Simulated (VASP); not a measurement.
# Si16O33 (a cell with a defect) in VASP: single point with PBE

Aim: the single point of Si16O33 (a cell with a defect) with PBE.

Everything below comes from runs of VASP 6.6.1. Logs are shortened: lines on timing, memory, paths and dates and some standing lists are left out, and cuts for length are marked.

## Step 1: The cell of the first run

The cell holds a defect, 49 atoms: a = 8.622 Å, b = 8.622 Å, c = 6.952 Å, α = 88.95°, β = 88.95°, γ = 90.05°.

## Step 2: Single point, PBE, collinear spin

INCAR reads:

```
SYSTEM = Si16O33
  PREC = Accurate
  ENCUT = 520
  EDIFF = 1E-7
  ISMEAR = -1
  SIGMA = 0.02
  LREAL = Auto
  LASPH = .True.
  NELM = 150
  ALGO = Normal
  ISIF = 2
  LWAVE = .False.
  LCHARG = .True.
  ISPIN = 2
  MAGMOM = 0 0 0 0 0 0 0 0 0 0 0 0 0 0 0 0 0 0 0 0.27 0 0 0 0 0 0 0 0 0 0 0 0 0 0 0 0 0 0 0 0 0 0 0 0 0.15 0 0.11 0 1.05
  LORBIT = 11
  GGA = PE
  LELF = .True.
  LVHAR = .True.
  NBANDS = 165
```

KPOINTS reads:

```
regular mesh
0
Gamma
  1 1 2
  0 0 0
```

POSCAR reads:

```
Si16O33
1.0
    0.1586610000      6.0993000000      6.0923650000
    0.1586610000     -6.0993000000      6.0923650000
    6.9520000000      0.0000000000      0.0000000000
Si O
16 33
Direct
    0.1860917183      0.8893855389      0.6626098537
    0.3665997831      0.0665817482      0.1004417412
    0.3518721133      0.6066226584      0.8603026843
    0.1421808630      0.3924226941      0.3789527136
    0.3596624384      0.1707227240      0.5070265477
    0.5809325713      0.3655799899      0.7461630280
    0.1697089105      0.3077411437      0.9643048471
    0.9259225931      0.1208466008      0.7541165928
    0.6609197122      0.3910198876      0.1407362214
    0.8583406392      0.5337460136      0.6086061766
    0.8105991291      0.1085841438      0.3427447444
    0.6502959264      0.9214254002      0.8705018876
    0.8852987422      0.6583546666      0.0146551218
    0.0602983142      0.8993290226      0.2548827053
    0.6234487461      0.8187826369      0.4884744141
    0.4163336613      0.6056996541      0.2737403872
    0.7362153263      0.2437817684      0.2364373822
    0.5042646192     -0.0540289554      0.0259587398
    0.0351694608      0.7316920126      0.1486088883
    0.4586125183      0.7570566020      0.4048648909
    0.5657367746      0.3277914366      0.9705022901
    0.4073164230      0.1680430638      0.2946508758
    0.8991919349      0.1653700209      0.5313140874
    0.1089646966      0.2971994121      0.1934490213
    0.3275422996     -0.0020201092      0.5876369856
    0.2296976351      0.9512066607      0.1724016892
    0.2218157285      0.4762875532      0.9160728186
    0.2506759503      0.5417749288      0.3345898951
    0.3000001760      0.1876922062      0.9112949135
    0.0535901541      0.9882056018      0.7975989131
    0.2182674701      0.2947188661      0.5507636759
    0.4873458690      0.5418275308      0.7232178250
    0.2447371249      0.7286287190      0.7696295745
   -0.0119330137      0.4782543848      0.4412705675
    0.4948892055      0.2340887858      0.6220712921
    1.0114719110      0.2634024604      0.8692357821
    0.0704989537      0.8507032395      0.4844995884
    0.9450021374      0.5983394056      0.7991559102
    0.4413683136      0.6654104168      0.0508051467
    0.5495413545      0.8253926817      0.7259567881
    0.7883909174      0.5332304891      0.1045469255
    0.7451471252      0.3870404572      0.6549001706
    0.6670049547      0.9950917844      0.4304502401
    0.7446685665      0.0792643397      0.8374099513
    0.7723237988      0.6940197311      0.5443539225
    0.5429924946      0.4589172728      0.3056582270
    0.7821965091      0.8042974059     -0.0707155798
    0.9357367433      0.0272390469      0.2017280348
    0.6681771264      0.7630404714      0.2344248540
```

Potentials or basis: VASP PAW PBE potentials, release 64 (Si, O).

Command:

```console
$ cat potpaw_PBE.64/Si/POTCAR potpaw_PBE.64/O/POTCAR > POTCAR
$ mpirun -np 1 vasp_std > vasp.out
```

OUTCAR:

```text
SYSTEM = Si16O33
   PREC = Accurate
   ENCUT = 520
   EDIFF = 1E-7
   ISMEAR = -1
   LREAL = Auto
   LASPH = .True.
   NELM = 150
   ISIF = 2
   ISPIN = 2
   LORBIT = 11
   GGA = PE

 ion  position               nearest neighbor table
   1  0.186  0.889  0.663-  25 1.61  37 1.64  33 1.65  30 1.70   5 3.02  14 3.05   8 3.07   3 3.14

   2  0.367  0.067  0.100-  26 1.61  18 1.66  22 1.66  29 1.77   7 2.84   5 2.98
   3  0.352  0.607  0.860-  33 1.53  32 1.60  27 1.62  39 1.63  16 2.94   6 2.98   7 3.08   1 3.14

   4  0.142  0.392  0.379-  24 1.57  34 1.58  31 1.60  28 1.61   5 2.82   7 2.99  16 3.06
   5  0.360  0.171  0.507-  22 1.53  35 1.53  25 1.60  31 1.65   4 2.82   2 2.98   1 3.02   6 3.07
[... 49 lines left out ...]
  47  0.782  0.804  0.929-  12 1.58  13 1.65
  48  0.936  0.027  0.202-  14 1.58  11 1.61
  49  0.668  0.763  0.234-  15 1.87

  LATTYP: Found a base centered monoclinic cell.
 ALAT       =    12.1888612440
 B/A-ratio  =     1.0007989882
 C/A-ratio  =     0.5703568086
 COS(beta)  =    -0.0260337692

  Lattice vectors:

 A1 = (  -0.1586610000,  -6.0993000000,  -6.0923650000)
 A2 = (  -0.1586610000,   6.0993000000,  -6.0923650000)
 A3 = (   6.9520000000,   0.0000000000,   0.0000000000)

Analysis of symmetry for initial positions (statically):
=====================================================================
 Subroutine PRICEL returns:
 Original cell was already a primitive cell.

 Routine SETGRP: Setting up the symmetry group for a
 base centered monoclinic supercell.

 Subroutine GETGRP returns: Found  1 space group operations
 (whereof  1 operations were pure point group operations)
 out of a pool of  4 trial point group operations.

The static configuration has the point symmetry C_1 .

Analysis of symmetry for dynamics (positions and initial velocities):
=====================================================================
 Subroutine PRICEL returns:
 Original cell was already a primitive cell.

 Routine SETGRP: Setting up the symmetry group for a
 base centered monoclinic supercell.

 Subroutine GETGRP returns: Found  1 space group operations
 (whereof  1 operations were pure point group operations)
 out of a pool of  4 trial point group operations.

The dynamic configuration has the point symmetry C_1 .

Analysis of structural, dynamic, and magnetic symmetry:
=====================================================================
 Subroutine PRICEL returns:
 Original cell was already a primitive cell.

 Routine SETGRP: Setting up the symmetry group for a
 base centered monoclinic supercell.

 Subroutine GETGRP returns: Found  1 space group operations
 (whereof  1 operations were pure point group operations)
 out of a pool of  4 trial point group operations.

The overall configuration has the point symmetry C_1 .

 Subroutine INISYM returns: Found  1 space group operations
 (whereof  1 operations are pure point group operations),
 and found     1 'primitive' translations

----------------------------------------------------------------------------------------

                                     Primitive cell

  volume of cell :     516.6610

  direct lattice vectors                    reciprocal lattice vectors
     0.158661000  6.099300000  6.092365000     0.000000000  0.081976620  0.082069935
     0.158661000 -6.099300000  6.092365000     0.000000000 -0.081976620  0.082069935
     6.952000000  0.000000000  0.000000000     0.143843498  0.000000000 -0.003746058

  length of vectors
     8.622270298  8.622270298  6.952000000     0.115998450  0.115998450  0.143892269

  position of ions in fractional coordinates (direct lattice)
     0.186091718  0.889385539  0.662609854
     0.366599783  0.066581748  0.100441741
     0.351872113  0.606622658  0.860302684
     0.142180863  0.392422694  0.378952714
     0.359662438  0.170722724  0.507026548
     0.580932571  0.365579990  0.746163028
[... 41 lines left out ...]
     0.935736743  0.027239047  0.201728035
     0.668177126  0.763040471  0.234424854

[... 83 lines left out ...]
   number of dos      NEDOS =    301   number of ions     NIONS =     49
   total plane-waves  NPLWV = 221184
   dimension x,y,z NGX =    64 NGY =   64 NGZ =   54
   dimension x,y,z NGXF=   128 NGYF=  128 NGZF=  108
   ions per type =              16  33
   NGX,Y,Z   is equivalent  to a cutoff of  12.34, 12.34, 12.91 a.u.
   NGXF,Y,Z  is equivalent  to a cutoff of  24.68, 24.68, 25.83 a.u.
 SYSTEM =  Si16O33
   PREC   = accura    normal or accurate (medium, high low for compatibility)
   ISTART =      0    job   : 0-new  1-cont  2-samecut
   ICHARG =      2    charge: 1-file 2-atom 10-const
   ISPIN  =      2    spin polarized calculation?
   LNONCOLLINEAR =      F non collinear calculations
   LSORBIT =      F    spin-orbit coupling
   LASPH  =      T    aspherical Exc in radial PAW
   ENCUT  =  520.0 eV  38.22 Ry    6.18 a.u.  16.03 16.03 12.93*2*pi/ulx,y,z
   NELM   =    150;   NELMIN=  2; NELMDL= -5     # of ELM steps
   EDIFF  = 0.1E-06   stopping-criterion for ELM
   LREAL  =      T    real-space projection
   EDIFFG = 0.1E-05   stopping-criterion for IOM
   NSW    =      0    number of steps for IOM
   IBRION =     -1    ionic relax: 0-MD 1-quasi-New 2-CG
   NFREE  =      0    steps in history (QN), initial steepest desc. (CG)
   ISIF   =      2    stress and relaxation
   ISYM   =      2    0-nonsym 1-usesym 2-fastsym
   POTIM  = 0.5000    time-step for ionic-motion
   TEBEG  =    0.0;   TEEND  =   0.0 temperature during run
   PSTRESS=    0.0 pullay stress
   NELECT =     262.0000    total number of electrons
   NUPDOWN=      -1.0000    fix difference up-down
   EMIN   =  10.00;   EMAX   =-10.00  energy-range for DOS
   EFERMI =   0.00;   METHOD = LEGACY
   ISMEAR =    -1;   SIGMA  =   0.02  broadening in eV -4-tet -1-fermi 0-gaus
   EFERMI_NEDOS =   21; number of points for ismear=-14 and -15
   IALGO  =     38    algorithm
   IMIX   =      4    mixing-type and parameters
     AMIX     =   0.40;   BMIX     =  1.00
     AMIX_MAG =   1.60;   BMIX_MAG =  1.00
  volume/ion in A,a.u.               =      10.54        71.16
  Fermi-wavevector in a.u.,A,eV,Ry     =   1.305489  2.467017 23.188447  1.704303
  Thomas-Fermi vector in A             =   2.436355
   LORBIT       =     11    0 simple, 1 ext, 2 COOP (PROOUT), +10 PAW based schemes
   GGA     = PE    functional components
   LHFCALC =     F    Hartree Fock is set to
   AEXX    =    0.0000 exact exchange contribution
   IVDW    =     0    specifies the selected vdW correction
   LEPSILON=     F    determine dielectric tensor
   LRPA    =     F    only Hartree local field effects (RPA)
 spin polarized calculation
  energy-cutoff  :      520.00
  volume of cell :      516.66
 maximum number of plane-waves:     13914
   NGX = 33   NGY = 33   NGZ = 25

 number of electron     261.9999995 magnetization       2.0000042

 Free energy of the ion-electron system (eV)
  ---------------------------------------------------
  ext. energy  EPLUGINS =         0.00000000
  ---------------------------------------------------
  free energy    TOTEN  =      -371.04355905 eV

  energy without entropy =     -371.04355904  energy(sigma->0) =     -371.04355904

 E-fermi :   3.8575     XC(G=0): -10.3050

 val. band max:        3.4940812371   @ k =   0.0000   0.0000   0.0000
 cond. band min:       4.2145927147   @ k =  -0.0000  -0.0000   0.5000
 fundamental gap:      0.7205114776
 Fermi energy:         3.8575008286

 spin component 1

 k-point     1 :       0.0000    0.0000    0.0000
  band No.  band energies     occupation
      1     -17.2002      1.00000
      2     -16.6133      1.00000
      3     -16.5167      1.00000
      4     -16.4079      1.00000
      5     -16.1840      1.00000
      6     -16.0949      1.00000
[... 281 lines left out ...]
    142      11.6443      0.00000
    143      11.6953      0.00000
 Fermi energy:         3.8575008286

 spin component 2

 k-point     1 :       0.0000    0.0000    0.0000
  band No.  band energies     occupation
      1     -17.1692      1.00000
      2     -16.5943      1.00000
      3     -16.4544      1.00000
      4     -16.2208      1.00000
      5     -16.1735      1.00000
      6     -16.0257      1.00000
[... 281 lines left out ...]
    142      11.6543      0.00000
    143      11.7090      0.00000
 [bands above 143 left out]

------------------------ aborting loop because EDIFF is reached ----------------------------------------

  FORCE on cell =-STRESS in cart. coord.  units (eV):
  Direction    XX          YY          ZZ          XY          YZ          ZX
  --------------------------------------------------------------------------------------
  -------------------------------------------------------------------------------------
  Total       40.4055673     38.7445015     43.2670385      4.8814499     -2.4665474      1.9830919
  in kB      125.2985723    120.1475699    134.1720586     15.1374860     -7.6488191      6.1496125
  external PRESSURE =     126.5394003 kB  Pullay stress =       0.0000000 kB

 VOLUME and BASIS-vectors are now :
 -----------------------------------------------------------------------------
  energy-cutoff  :      520.00
  volume of cell :      516.66
      direct lattice vectors                 reciprocal lattice vectors
     0.158661000  6.099300000  6.092365000     0.000000000  0.081976620  0.082069935
     0.158661000 -6.099300000  6.092365000     0.000000000 -0.081976620  0.082069935
     6.952000000  0.000000000  0.000000000     0.143843498  0.000000000 -0.003746058

 POSITION                                       TOTAL-FORCE (eV/Angst)
 -----------------------------------------------------------------------------------
      4.77710     -4.28960      6.55220         0.682570     -1.049922     -1.677676
      0.76700      1.82990      2.63910        -1.184448      0.334797      0.192990
      6.13290     -1.55380      5.83950         1.312631      1.594046      0.051102
      2.71930     -1.52630      3.25700         0.717585     -1.415845      1.081114
      3.60900      1.15240      3.23130         2.805345     -1.444972     -1.571716
      5.33750      1.31350      5.76650        -2.100350     -3.955260     -2.270378
[... 41 lines left out ...]
      1.55520      5.54120      5.86680        -0.063445     -0.848308     -0.672929
      1.85680     -0.57860      8.71950         1.108057      0.205283      0.177491
 -----------------------------------------------------------------------------------
    total drift:                                0.005461      0.010584      0.011572

  FREE ENERGIE OF THE ION-ELECTRON SYSTEM (eV)
  ---------------------------------------------------
  free  energy   TOTEN  =      -371.0435590483 eV

  energy  without entropy=     -371.0435590407  energy(sigma->0) =     -371.04355904

 total charge

# of ion       s       p       d       tot
------------------------------------------
    1        0.630   0.942   0.000   1.572
    2        0.627   0.910   0.000   1.537
    3        0.662   1.052   0.000   1.714
    4        0.670   1.070   0.000   1.739
    5        0.680   1.107   0.000   1.787
    6        0.655   1.016   0.000   1.672
[... 41 lines left out ...]
   48        1.565   3.699   0.000   5.264
   49        1.623   3.167   0.000   4.790
--------------------------------------------------
tot         61.866 137.374   0.000 199.241

 magnetization (x)

# of ion       s       p       d       tot
------------------------------------------
    1       -0.000  -0.000   0.000  -0.000
    2       -0.000   0.000   0.000   0.000
    3       -0.000  -0.000   0.000  -0.000
    4        0.000   0.000   0.000   0.000
    5        0.000   0.000   0.000   0.000
    6        0.000   0.000   0.000   0.000
[... 41 lines left out ...]
   48       -0.000   0.001   0.000   0.001
   49        0.013   1.074   0.000   1.087
--------------------------------------------------
tot          0.017   1.684   0.000   1.701
```

Wall time 14 min (1 thread of Intel Xeon Platinum 8259CL at 2.50GHz (Skylake/Cascade Lake), shared host); peak memory 0.77 GiB.

Results:

* Free energy: -371.0436 eV
* Pressure: 12.7 GPa
* Largest force: 7.824 eV/Å
* Band gap on the k mesh: 0.72 eV
* Net moment: 2.00 μB per cell
* Site moments: Si -0.00, +0.00, -0.01 (each value once); O +0.00, +0.03, +0.01, +0.23, +0.04, +0.02, +0.13, +0.10, +1.09 (each value once) μB
* Valence electrons inside the program's atomic spheres: Si 1.57, 1.54, 1.71, 1.74, 1.79, 1.67, 1.75, 1.59, 1.69, 1.70, 1.64, 1.65, 1.55, 1.63 (each value once); O 5.36, 5.19, 5.15, 5.31, 5.29, 5.27, 5.26, 5.30, 5.28, 5.20, 5.21, 5.24, 5.25, 5.32, 5.23, 5.22, 5.17, 4.79 (each value once)

Forces on the atoms (eV/Å):
```
Si   0.683 -1.050 -1.678
Si  -1.184  0.335  0.193
Si   1.313  1.594  0.051
Si   0.718 -1.416  1.081
Si   2.805 -1.445 -1.572
Si  -2.100 -3.955 -2.270
Si   1.492 -1.413 -1.629
Si   1.470 -0.302  0.447
Si   3.143 -1.254  2.126
Si  -0.596  0.852  2.548
Si   2.525  1.721 -2.040
Si   1.771 -1.080 -1.456
Si  -3.121 -0.801  7.129
Si  -0.115  3.347 -0.814
Si   1.266  1.930 -0.837
Si  -0.242  1.601  1.166
O   -1.189 -1.274  0.972
O    0.931 -2.270  1.865
O   -1.597 -1.419 -2.457
O   -0.374 -0.227 -1.436
O   -0.933  0.139 -0.578
O   -5.411  0.904  0.086
O   -0.139  1.015  0.450
O   -1.393  1.041 -0.098
O    0.261 -0.312 -0.974
O   -0.040 -0.293  0.119
O    0.071 -0.217  1.478
O   -0.135  0.020  0.684
O    2.709  4.029 -0.636
O   -0.664  2.110 -0.280
O   -0.076  0.919 -0.804
O   -0.744  2.838 -1.260
O   -2.224 -4.547  1.571
O    2.215 -2.863 -1.613
O    2.383  1.220  3.622
O   -1.844 -1.783 -2.524
O   -0.890  0.059  0.506
O    0.538  0.734 -0.404
O    0.306 -0.113 -1.709
O   -3.609  0.141  1.376
O    2.024  1.766 -6.284
O   -0.272  0.766  2.013
O   -0.136  0.019  1.848
O   -0.698  0.105  2.357
O   -1.332 -1.108 -0.547
O   -0.262 -1.228  0.371
O    1.651  1.808  0.335
O   -0.063 -0.848 -0.673
O    1.108  0.205  0.177
```

Caveat: the k points lie up to 0.73 Å⁻¹ apart.
